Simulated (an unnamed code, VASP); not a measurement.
**One calculation of Si, two programs**

```
Si
1.0
     3.53557   -0.15207    0.00000
    -1.89948    3.59885    0.00000
     0.00000    0.00000    6.28869
Si
4
Direct
  0.33333 0.66667 0.06304
  0.66667 0.33333 0.56304
  0.33333 0.66667 0.43696
  0.66667 0.33333 0.93696
```

Change from the starting cell: engineering shear strain xy -0.0800, strain +e along x and -e along y -0.0700.

Alike in both runs: task single point; functional LDA; k mesh 12 × 12 × 6; occupations gaussian, width 0.03 eV; no spin polarisation.

```csv
,VASP,unnamed code
version,VASP 6.6.1,unnamed code
potentials or method,"VASP PAW LDA potentials, release 64 (Si)","scalar-relativistic, plane waves, PAW"
plane-wave cutoff (eV),520,420
valence electrons in the cell,16,16
```

```tsv
	VASP	unnamed code	unnamed code less VASP
gap on the k mesh at the Fermi level (eV)	none	none	-
pressure (GPa)	2.1	2.0	-0.06
traceless stress, the component that is largest in VASP (GPa)	12.78	12.76	-0.022
rms of the force components (eV/Å)	0.901	0.899	-0.0022
```

The unnamed code warns that its potentials were made for another functional, while VASP's fit it. LDA's correlation is that of Perdew and Zunger in VASP and of Perdew and Wang (1992) in the unnamed code. Atom by atom the forces differ by 0.003 eV/Å (rms over components). A gap of «none» marks a metal or a gap that the smearing closes.

Cost of the runs:

- unnamed code: 15 s of wall time on 2 threads of an Arm Neoverse N1, started by `dft run input.yaml --threads 2 --pin off --max-ram 4096MiB --backend cpu --events-out ev --progress --plain --runs-dir out`.

Each run was timed once on a shared host, so it is rough. A time includes anything else that the run computed. The unnamed code was a development build. These times show the scale of the cost.
